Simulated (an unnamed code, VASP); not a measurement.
# One calculation of Na2S, two programs

```
CELL_PARAMETERS angstrom
0.00000 3.27350 3.27350
3.27350 0.00000 3.27350
3.27350 3.27350 0.00000
ATOMIC_POSITIONS crystal
S 0.00000 0.00000 0.00000
Na 0.75000 0.75000 0.75000
Na 0.25000 0.25000 0.25000
```

Alike in both runs: functional LDA; k mesh 7 × 7 × 7; occupations fermi-dirac, width 0.05 eV; no spin polarisation.

|  | VASP | unnamed code |
| --- | --- | --- |
| version | VASP 6.6.1 | unnamed code |
| potentials or method | VASP PAW LDA potentials, release 64 (S, Na_pv), cutoff 500 eV | all-electron LAPW, scalar-relativistic |
| task | single point | band structure |

The unnamed code gave:

```
gap on the k mesh at the Fermi level (eV) : 2.24
least direct gap on the mesh (eV)         : 2.24
pressure (GPa)                            : -2.1
```

Estimate VASP's values.

gap on the k mesh at the Fermi level (eV): 2.24; least direct gap on the mesh (eV): 2.24; pressure (GPa): -2.2.

LDA's correlation is that of Perdew and Zunger in VASP and of Perdew and Wang (1992) in the unnamed code. The unnamed code ran all-electron here, and VASP with PAW potentials.

How long it took:

|  | VASP | unnamed code |
| --- | --- | --- |
| wall time | not given | 3.2 s |
| run on | 1 core | 2 threads |
| processor | Intel Xeon Platinum 8375C (Ice Lake) | Arm Neoverse V2 |
| launch command | `mpirun -np 1 vasp_std > vasp.out` | `dft run input.yaml --threads 2 --pin off --max-ram 8192MiB --backend cpu --events-out ev --progress --plain --runs-dir out` |

Each run was timed once on a shared host, so it is rough. A run may also have computed things that aren't shown. The unnamed code was a development build.
